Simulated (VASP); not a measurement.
# CmPd3 (Pm-3m) in VASP: further runs

Runs on CmPd3. Level: PBE. Tasks: single point.

All numbers are computed with VASP 6.6.1; they aren't measurements. Logs are shortened: lines on timing, memory, paths and dates and some standing lists are left out, and cuts for length are marked.

**1. The cell of the first run**

It takes space group Pm-3m (No. 221, cubic). Conventional cell: a = 4.147 Å, b = 4.147 Å, c = 4.147 Å, α = 90.00°, β = 90.00°, γ = 90.00°. Cm (site symmetry m-3m) has 12 Pd at 2.93 Å within 3.9 Å. Pd (site symmetry 4/mmm) has 4 Cm at 2.93 Å and 8 Pd at 2.93 Å within 3.9 Å.

**2. Single point, PBE, collinear spin**

File INCAR:

```
PREC = Accurate ; ENCUT = 520
EDIFF = 1E-6 ; ISMEAR = 0
SIGMA = 0.05 ; LREAL = F
LASPH = T ; NELM = 150
ALGO = Normal ; ISIF = 2
LWAVE = F ; LCHARG = F
ISPIN = 2 ; MAGMOM = 7 0 0 0
LORBIT = 11 ; LMAXMIX = 6
GGA = PE ; NBANDS = 36
```

File KPOINTS:

```
regular mesh
0
Gamma
  8 8 8
```

File POSCAR:

```
CmPd3
1.0
    4.1469983617      0.0000000000      0.0000000000
    0.0000000000      4.1469983617      0.0000000000
    0.0000000000      0.0000000000      4.1469983617
Cm Pd
1 3
Direct
    0.0000000000      0.0000000000      0.0000000000
    0.0000000000      0.5000000000      0.5000000000
    0.5000000000      0.5000000000      0.0000000000
    0.5000000000      0.0000000000      0.5000000000
```

Potentials or basis: VASP PAW PBE potentials, release 64 (Cm, Pd).

Run with:

```console
cat potpaw_PBE.64/Cm/POTCAR potpaw_PBE.64/Pd/POTCAR > POTCAR
mpirun -np 1 vasp_std > vasp.out
```

OUTCAR:

```text
PREC = Accurate
   ENCUT = 520
   EDIFF = 1E-6
   ISMEAR = 0
   LREAL = F
   LASPH = T
   NELM = 150
   ISIF = 2
   ISPIN = 2
   LORBIT = 11
   GGA = PE

 ion  position               nearest neighbor table
   1  0.000  0.000  0.000-   2 2.93   3 2.93   4 2.93   2 2.93   4 2.93   2 2.93   3 2.93   2 2.93
                             3 2.93   4 2.93   4 2.93   3 2.93
   2  0.000  0.500  0.500-   1 2.93   3 2.93   4 2.93   1 2.93   3 2.93   1 2.93   4 2.93   1 2.93
                             3 2.93   4 2.93   3 2.93   4 2.93
   3  0.500  0.500  0.000-   1 2.93   2 2.93   4 2.93   2 2.93   4 2.93   1 2.93   4 2.93   4 2.93
                             1 2.93   2 2.93   2 2.93   1 2.93
   4  0.500  0.000  0.500-   1 2.93   2 2.93   3 2.93   1 2.93   3 2.93   2 2.93   3 2.93   3 2.93
                             1 2.93   2 2.93   1 2.93   2 2.93

  LATTYP: Found a simple cubic cell.
 ALAT       =     4.1469983617

  Lattice vectors:

 A1 = (   4.1469983617,   0.0000000000,   0.0000000000)
 A2 = (   0.0000000000,   4.1469983617,   0.0000000000)
 A3 = (   0.0000000000,   0.0000000000,   4.1469983617)

Analysis of symmetry for initial positions (statically):
=====================================================================
 Subroutine PRICEL returns:
 Original cell was already a primitive cell.

 Routine SETGRP: Setting up the symmetry group for a
 simple cubic supercell.

 Subroutine GETGRP returns: Found 48 space group operations
 (whereof 48 operations were pure point group operations)
 out of a pool of 48 trial point group operations.

The static configuration has the point symmetry O_h .

Analysis of symmetry for dynamics (positions and initial velocities):
=====================================================================
 Subroutine PRICEL returns:
 Original cell was already a primitive cell.

 Routine SETGRP: Setting up the symmetry group for a
 simple cubic supercell.

 Subroutine GETGRP returns: Found 48 space group operations
 (whereof 48 operations were pure point group operations)
 out of a pool of 48 trial point group operations.

The dynamic configuration has the point symmetry O_h .

Analysis of structural, dynamic, and magnetic symmetry:
=====================================================================
 Subroutine PRICEL returns:
 Original cell was already a primitive cell.

 Routine SETGRP: Setting up the symmetry group for a
 simple cubic supercell.

 Subroutine GETGRP returns: Found 48 space group operations
 (whereof 48 operations were pure point group operations)
 out of a pool of 48 trial point group operations.

The overall configuration has the point symmetry O_h .

 Subroutine INISYM returns: Found 48 space group operations
 (whereof 48 operations are pure point group operations),
 and found     1 'primitive' translations

----------------------------------------------------------------------------------------

                                     Primitive cell

  volume of cell :      71.3184

  direct lattice vectors                    reciprocal lattice vectors
     4.146998362  0.000000000  0.000000000     0.241138267  0.000000000  0.000000000
     0.000000000  4.146998362  0.000000000     0.000000000  0.241138267  0.000000000
     0.000000000  0.000000000  4.146998362     0.000000000  0.000000000  0.241138267

  length of vectors
     4.146998362  4.146998362  4.146998362     0.241138267  0.241138267  0.241138267

  position of ions in fractional coordinates (direct lattice)
     0.000000000  0.000000000  0.000000000
     0.000000000  0.500000000  0.500000000
     0.500000000  0.500000000  0.000000000
     0.500000000  0.000000000  0.500000000

  ion indices of the primitive-cell ions
   primitive index   ion index
                 1           1
                 2           2
                 3           3
                 4           4

----------------------------------------------------------------------------------------

 KPOINTS: regular mesh

Automatic generation of k-mesh.
 Grid dimensions read from file:
 generate k-points for:    8    8    8

 Generating k-lattice:

  Cartesian coordinates                     Fractional coordinates (reciprocal lattice)
     0.030142283  0.000000000  0.000000000     0.125000000  0.000000000  0.000000000
     0.000000000  0.030142283  0.000000000     0.000000000  0.125000000  0.000000000
     0.000000000  0.000000000  0.030142283     0.000000000  0.000000000  0.125000000

  Length of vectors
     0.030142283  0.030142283  0.030142283

  Shift w.r.t. Gamma in fractional coordinates (k-lattice)
     0.000000000  0.000000000  0.000000000

 Subroutine IBZKPT returns following result:
 ===========================================

 Found     35 irreducible k-points:

 Following reciprocal coordinates:
            Coordinates               Weight
  0.000000  0.000000  0.000000      1.000000
  0.125000  0.000000  0.000000      6.000000
  0.250000  0.000000  0.000000      6.000000
  0.375000  0.000000  0.000000      6.000000
  0.500000  0.000000  0.000000      3.000000
  0.125000  0.125000  0.000000     12.000000
[... 16 lines left out ...]
  0.375000  0.375000  0.125000     24.000000
  0.500000  0.375000  0.125000     24.000000
 [... further k-points ...]
   k-points           NKPTS =     35   k-points in BZ     NKDIM =     35   number of bands    NBANDS=     36
   number of dos      NEDOS =    301   number of ions     NIONS =      4
   total plane-waves  NPLWV =  32768
   dimension x,y,z NGX =    32 NGY =   32 NGZ =   32
   dimension x,y,z NGXF=    64 NGYF=   64 NGZF=   64
   ions per type =               1   3
   NGX,Y,Z   is equivalent  to a cutoff of  12.83, 12.83, 12.83 a.u.
   NGXF,Y,Z  is equivalent  to a cutoff of  25.66, 25.66, 25.66 a.u.
 SYSTEM =  unknown system
   PREC   = accura    normal or accurate (medium, high low for compatibility)
   ISTART =      0    job   : 0-new  1-cont  2-samecut
   ICHARG =      2    charge: 1-file 2-atom 10-const
   ISPIN  =      2    spin polarized calculation?
   LNONCOLLINEAR =      F non collinear calculations
   LSORBIT =      F    spin-orbit coupling
   LASPH  =      T    aspherical Exc in radial PAW
   ENCUT  =  520.0 eV  38.22 Ry    6.18 a.u.   7.71  7.71  7.71*2*pi/ulx,y,z
   NELM   =    150;   NELMIN=  2; NELMDL= -5     # of ELM steps
   EDIFF  = 0.1E-05   stopping-criterion for ELM
   LREAL  =      F    real-space projection
   EDIFFG = 0.1E-04   stopping-criterion for IOM
   NSW    =      0    number of steps for IOM
   IBRION =     -1    ionic relax: 0-MD 1-quasi-New 2-CG
   NFREE  =      0    steps in history (QN), initial steepest desc. (CG)
   ISIF   =      2    stress and relaxation
   ISYM   =      2    0-nonsym 1-usesym 2-fastsym
   POTIM  = 0.5000    time-step for ionic-motion
   TEBEG  =    0.0;   TEEND  =   0.0 temperature during run
   PSTRESS=    0.0 pullay stress
   NELECT =      48.0000    total number of electrons
   NUPDOWN=      -1.0000    fix difference up-down
   EMIN   =  10.00;   EMAX   =-10.00  energy-range for DOS
[... 5 lines left out ...]
     AMIX     =   0.40;   BMIX     =  1.00
     AMIX_MAG =   1.60;   BMIX_MAG =  1.00
  volume/ion in A,a.u.               =      17.83       120.32
  Fermi-wavevector in a.u.,A,eV,Ry     =   1.434679  2.711150 28.004920  2.058304
  Thomas-Fermi vector in A             =   2.554061
   LORBIT       =     11    0 simple, 1 ext, 2 COOP (PROOUT), +10 PAW based schemes
   GGA     = PE    functional components
   LHFCALC =     F    Hartree Fock is set to
   AEXX    =    0.0000 exact exchange contribution
   IVDW    =     0    specifies the selected vdW correction
   LEPSILON=     F    determine dielectric tensor
   LRPA    =     F    only Hartree local field effects (RPA)
 spin polarized calculation
 Gauss-broadening in eV      SIGMA  =   0.05
  energy-cutoff  :      520.00
  volume of cell :       71.32
 maximum number of plane-waves:      1936
 NGX is ok and might be reduce to    32
   NGX = 15   NGY = 15   NGZ = 15

 number of electron      48.0000023 magnetization       0.5007392

 number of electron      48.0000022 magnetization      -1.0347054

 Free energy of the ion-electron system (eV)
  ---------------------------------------------------
  ext. energy  EPLUGINS =         0.00000000
  ---------------------------------------------------
  free energy    TOTEN  =       -32.72332193 eV

  energy without entropy =      -32.72032140  energy(sigma->0) =      -32.72182166

 E-fermi :  10.0039     XC(G=0): -12.5843

 val. band max:        9.9920149843   @ k =   0.3750   0.3750   0.1250
 cond. band min:      10.0223238328   @ k =   0.2500   0.2500   0.0000
 fundamental gap:      0.0303088486
 Fermi energy:        10.0039250280

 spin component 1

 k-point     1 :       0.0000    0.0000    0.0000
  band No.  band energies     occupation
      1     -39.0529      1.00000
      2      -9.4684      1.00000
      3      -9.4683      1.00000
      4      -9.4683      1.00000
      5       3.5588      1.00000
      6       5.1943      1.00000
[... 925 lines left out ...]
     35      17.2784      0.00000
     36      20.4049      0.00000

 [... further k-points ...]

 spin component 2

 k-point     1 :       0.0000    0.0000    0.0000
  band No.  band energies     occupation
      1     -39.7012      1.00000
      2      -9.9289      1.00000
      3      -9.9288      1.00000
      4      -9.9288      1.00000
      5       3.5256      1.00000
      6       5.1501      1.00000
[... 925 lines left out ...]
     35      17.0506      0.00000
     36      20.3622      0.00000

 [... further k-points ...]

------------------------ aborting loop because EDIFF is reached ----------------------------------------

  FORCE on cell =-STRESS in cart. coord.  units (eV):
  Direction    XX          YY          ZZ          XY          YZ          ZX
  --------------------------------------------------------------------------------------
  -------------------------------------------------------------------------------------
  Total       -0.2335883     -0.2335883     -0.2335883     -0.0000000      0.0000000      0.0000000
  in kB       -5.2475930     -5.2475930     -5.2475930     -0.0000000      0.0000000      0.0000000
  external PRESSURE =      -5.2475930 kB  Pullay stress =       0.0000000 kB

 VOLUME and BASIS-vectors are now :
 -----------------------------------------------------------------------------
  energy-cutoff  :      520.00
  volume of cell :       71.32
      direct lattice vectors                 reciprocal lattice vectors
     4.146998362  0.000000000  0.000000000     0.241138267  0.000000000  0.000000000
     0.000000000  4.146998362  0.000000000     0.000000000  0.241138267  0.000000000
     0.000000000  0.000000000  4.146998362     0.000000000  0.000000000  0.241138267

 POSITION                                       TOTAL-FORCE (eV/Angst)
 -----------------------------------------------------------------------------------
      0.00000      0.00000      0.00000         0.000000      0.000000      0.000000
      0.00000      2.07350      2.07350         0.000000      0.000000      0.000000
      2.07350      2.07350      0.00000         0.000000      0.000000      0.000000
      2.07350      0.00000      2.07350         0.000000      0.000000      0.000000
 -----------------------------------------------------------------------------------
    total drift:                                0.000000     -0.000000     -0.000000

  FREE ENERGIE OF THE ION-ELECTRON SYSTEM (eV)
  ---------------------------------------------------
  free  energy   TOTEN  =       -32.7233219301 eV

  energy  without entropy=      -32.7203213972  energy(sigma->0) =      -32.72182166

 total charge

# of ion       s       p       d       f       tot
--------------------------------------------------
    1        2.229   6.261   0.814   7.115  16.419
    2        0.493   0.374   8.558   0.000   9.425
    3        0.493   0.374   8.558   0.000   9.425
    4        0.493   0.374   8.558   0.000   9.425
--------------------------------------------------
tot          3.709   7.383  26.489   7.115  44.695

 magnetization (x)

# of ion       s       p       d       f       tot
--------------------------------------------------
    1       -0.004   0.016  -0.010  -1.166  -1.165
    2        0.003   0.008   0.047   0.000   0.058
    3        0.003   0.008   0.047   0.000   0.058
    4        0.003   0.008   0.047   0.000   0.058
--------------------------------------------------
tot          0.004   0.040   0.129  -1.166  -0.992
```

Wall time 2.4 min (1 thread of AMD EPYC 9R45 (Zen 5), shared host); peak memory 0.28 GiB.

What came out:

| Property | Result |
| --- | --- |
| Free energy | -32.7233 eV |
| Pressure | -0.5 GPa |
| Net moment | -1.03 μB per cell |
| Site moments | Cm -1.17; Pd +0.06 μB |
| Valence electrons inside the program's atomic spheres | Cm 16.42; Pd 9.43 |

Caveat: the magnetic or orbital state may not be the lowest; spin-orbit coupling is left out, which moves the levels of the heavy elements.

**3. Single point, PBE, collinear spin**

File INCAR:

```
SYSTEM = CmPd3
PREC = Accurate
ENCUT = 520
EDIFF = 1E-7
ISMEAR = 0
SIGMA = 0.05
LREAL = .FALSE.
LASPH = .TRUE.
NELM = 150
ALGO = Normal
ISIF = 2
LWAVE = .FALSE.
LCHARG = .FALSE.
ISPIN = 2
MAGMOM = 7.3 0 0 0
LORBIT = 11
LMAXMIX = 6
GGA = PE
NBANDS = 36
```

File KPOINTS:

```
Automatic mesh
0
G
  8 8 8
  0 0 0
```

POSCAR is that of step 2.

Potentials or basis: VASP PAW PBE potentials, release 64 (Cm, Pd).

Run with:

```console
cat potpaw_PBE.64/Cm/POTCAR potpaw_PBE.64/Pd/POTCAR > POTCAR
mpirun -np 1 vasp_std > vasp.out
```

Run time: 4.8 min. Hardware: 1 thread of AMD EPYC 9R45 (Zen 5), shared host; peak memory 0.28 GiB.

Results (log left out):

```yaml
Free_energy: -32.7233 eV
Pressure: -0.4 GPa
Net_moment: -1.03 μB per cell
Site_moments: Cm -1.17; Pd +0.06 μB
Valence_electrons_inside_the_program's_atomic_spheres: Cm 16.42; Pd 9.43
```

Levels at points of the mesh, in eV from the Fermi level:
Spin up:
| k point | band 21 | band 22 | band 23 | band 24 | band 25 | band 26 |
| --- | --- | --- | --- | --- | --- | --- |
| (0.00, 0.00, 0.00) | -0.34 | -0.34 | -0.34 | 0.63 | 0.63 | 0.64 |
| (0.50, 0.00, 0.00) | -0.34 | -0.19 | -0.19 | -0.04 | 0.98 | 0.98 |
| (0.50, 0.50, 0.00) | -0.97 | -0.35 | -0.35 | 0.19 | 0.93 | 0.93 |
| (0.50, 0.50, 0.50) | -0.54 | -0.54 | -0.14 | 0.58 | 0.58 | 0.58 |
Spin down:
```tsv
k point	band 21	band 22	band 23	band 24	band 25	band 26	band 27	band 28
(0.00, 0.00, 0.00)	-0.78	-0.32	-0.32	-0.32	0.19	0.19	0.19	3.64
(0.50, 0.00, 0.00)	-0.91	-0.71	-0.71	-0.39	-0.32	0.59	0.59	0.65
(0.50, 0.50, 0.00)	-1.09	-0.82	-0.75	-0.71	-0.71	0.44	0.44	0.95
(0.50, 0.50, 0.50)	-0.63	-0.63	-0.63	0.34	0.34	0.34	1.17	2.53
```

Caveat: the magnetic or orbital state may not be the lowest; spin-orbit coupling is left out, which moves the levels of the heavy elements.
